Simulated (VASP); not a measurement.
Input of a VASP 6.6.1 run:

INCAR

```
SYSTEM = Pd
PREC = Accurate
ENCUT = 520
EDIFF = 1E-6
ISMEAR = -1
SIGMA = 0.05
LREAL = .FALSE.
LASPH = .TRUE.
NELM = 150
ALGO = Normal
ISIF = 2
LWAVE = .FALSE.
LCHARG = .TRUE.
ISPIN = 2
MAGMOM = 0.322 0.322
LORBIT = 11
LMAXMIX = 4
GGA = B5
ALDAX = 1.0
AGGAX = 1.0
AGGAC = 1.0
ALDAC = 0.0
LELF = .TRUE.
LVHAR = .TRUE.
NBANDS = 21
```

KPOINTS

```
Automatic mesh
0
G
  14 14 8
  0 0 0
```

POSCAR

```
Pd
1.0
    2.8950843293      0.0000000000      0.0000000000
   -1.4475421647      2.5072165753      0.0000000000
    0.0000000000      0.0000000000      4.8877099997
Pd
2
Direct
    0.3333333333      0.6666666667      0.2500000000
    0.6666666667      0.3333333333      0.7500000000
```

Potentials or basis: VASP PAW PBE potentials, release 64 (Pd).

Command:

```console
$ cat potpaw_PBE.64/Pd/POTCAR > POTCAR
$ mpirun -np 1 vasp_std > vasp.out
```

Q: Predict the site moments.

A: Pd +0.38 μB.

Q: Predict the pressure.

A: -7.8 GPa.

Stress tensor (GPa, compression positive):
```
-7.61  0.00  0.00
 0.00 -7.61  0.00
 0.00  0.00 -8.26
```

Caveat: the cell stands under tension; the PAW data sets were made with another functional, which shifts forces and pressure a little.

Run time: the BLYP single point behind this (2 atoms in its input) needed 69 s on one MPI rank of Intel Xeon Platinum 8559C (Emerald Rapids). The host was shared, so the time is rough.
